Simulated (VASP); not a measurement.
Si7P:

```
CELL_PARAMETERS angstrom
5.56932 0.00000 0.00000
0.00000 5.56932 0.00000
0.00000 0.00000 5.01400
ATOMIC_POSITIONS crystal
Si 0.81917 0.81917 0.50000
Si 0.18083 0.18083 0.50000
Si 0.81917 0.18083 0.50000
Si 0.18083 0.81917 0.50000
Si 0.00000 0.50000 0.99436
Si 0.50000 0.00000 0.00564
Si 0.50000 0.50000 0.50000
P 0.00000 0.00000 0.00000
```

The cell was generated, and may not be a known phase.

* Program: VASP 6.6.1
* Task: relaxation of cell and atoms
* Functional: PBE
* Potentials or basis: VASP PAW PBE potentials, release 64 (Si, P)
* Cutoff: 500 eV
* k mesh: 3 × 3 × 3
* Occupations: gaussian, width 0.2 eV
* Spin: no spin polarisation

At the start: pressure 7.8 GPa; volume 19.44 Å³/atom.

Question: Where does the relaxation end?

Answer: Over 9 steps the energy falls by 478.9 meV/atom and the volume is 17.71 Å³/atom (-8.9 %); space group P4/mmm (No. 123, to 0.1 Å) before and after.

Step by step:
```
step  energy change (eV)  largest force (eV/Å)  pressure (GPa)  volume (Å³)
   1              0.0000                8.7002            7.76       155.52
   2             -1.2052                1.8857           -8.07       176.36
   3             -3.1897                0.1634           -7.40       164.54
   4             -3.2092                0.0577           -7.05       164.03
   5             -3.2161                0.3355           -6.58       163.43
   6             -3.7473                0.1436           -1.93       147.49
   7             -3.7877                0.3381            0.02       142.96
   8             -3.7882                0.3594            0.24       142.50
   9             -3.8310                0.0161            0.12       141.67
```

Final structure:
```cif
data_structure
_symmetry_space_group_name_H-M 'P 1'
_symmetry_Int_Tables_number 1
_cell_length_a 5.6143
_cell_length_b 5.6143
_cell_length_c 4.4945
_cell_angle_alpha 90.000
_cell_angle_beta 90.000
_cell_angle_gamma 90.000
_cell_volume 141.67
loop_
_atom_site_label
_atom_site_type_symbol
_atom_site_fract_x
_atom_site_fract_y
_atom_site_fract_z
_atom_site_occupancy
Si1 Si 0.79290 0.79290 0.50000 1
Si2 Si 0.20710 0.20710 0.50000 1
Si3 Si 0.79290 0.20710 0.50000 1
Si4 Si 0.20710 0.79290 0.50000 1
Si5 Si 0.00000 0.50000 0.99437 1
Si6 Si 0.50000 0.00000 0.00563 1
Si7 Si 0.50000 0.50000 0.50000 1
P1 P 0.00000 0.00000 0.00000 1
```

Caveat: the k points lie up to 0.47 Å⁻¹ apart in the final cell, too coarse for converged energies and pressures of a metal; an odd number of electrons without spin polarisation forces a metal; a magnetic or distorted state may lie lower.

Time and hardware: the PBE cell relaxation behind this (8 atoms in its input) took 3 min (wall time) on one MPI rank of Intel Xeon 8481C. The command was `mpirun -np 1 vasp_std > vasp.out`. The host was shared with other jobs, which can slow a run.
